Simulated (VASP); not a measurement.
A run of VASP 6.6.1 is set up as follows.

File POSCAR:

```
Te2As
1.0
    6.5871243169      0.0000000000      0.0000000000
    0.0000000000      6.5871243169      0.0000000000
    0.0000000000      0.0000000000      4.2427733683
Te As
4 2
Direct
    0.3060000000      0.3060000000      0.0000000000
    0.1940000000      0.8060000000      0.5000000000
    0.6940000000      0.6940000000      0.0000000000
    0.8060000000      0.1940000000      0.5000000000
    0.0000000000      0.0000000000      0.0000000000
    0.5000000000      0.5000000000      0.5000000000
```

The input INCAR.step1:

```
PREC = Accurate
ENCUT = 550
ISMEAR = 0
SIGMA = 0.1
LREAL = F
LASPH = T
NELM = 120
NBANDS = 26
GGA = PE
ALGO = Normal
EDIFF = 1E-5
LWAVE = T
LCHARG = F
GGA_COMPAT = F
```

INCAR.step2

```
PREC = Accurate
ENCUT = 550
EDIFF = 1E-6
ISMEAR = 0
SIGMA = 0.1
LREAL = F
LASPH = T
NELM = 120
ALGO = Normal
ISIF = 2
LWAVE = F
LCHARG = F
METAGGA = R2SCAN
LMIXTAU = T
NBANDS = 26
ISTART = 1
GGA_COMPAT = F
```

Contents of KPOINTS:

```
regular mesh
0
Gamma
  4 4 4
```

Potentials or basis: VASP PAW PBE potentials, release 64 (Te, As).

Command:

```console
$ cat potpaw_PBE.64/Te/POTCAR potpaw_PBE.64/As/POTCAR > POTCAR
$ cp INCAR.step1 INCAR
$ mpirun -np 1 vasp_std > vasp.out
$ cp INCAR.step2 INCAR
$ mpirun -np 1 vasp_std > vasp.out
```

Question: Estimate the pressure.

Answer: 1.6 GPa.

Question: What does it give for the largest force?

Answer: 0.488 eV/Å.

Forces on the atoms (eV/Å):
```
Te  -0.345 -0.345  0.000
Te   0.345 -0.345  0.000
Te   0.345  0.345  0.000
Te  -0.345  0.345  0.000
As   0.000  0.000  0.000
As   0.000  0.000  0.000
```

Caveat: the k points lie up to 0.37 Å⁻¹ apart, too coarse for converged energies and pressures of a metal; the PAW data sets were made with another functional, which shifts forces and pressure a little.

The r2SCAN single point behind this (6 atoms in its input) took 6.9 min on one MPI rank of virtual AMD Turin. The host was shared with other jobs.
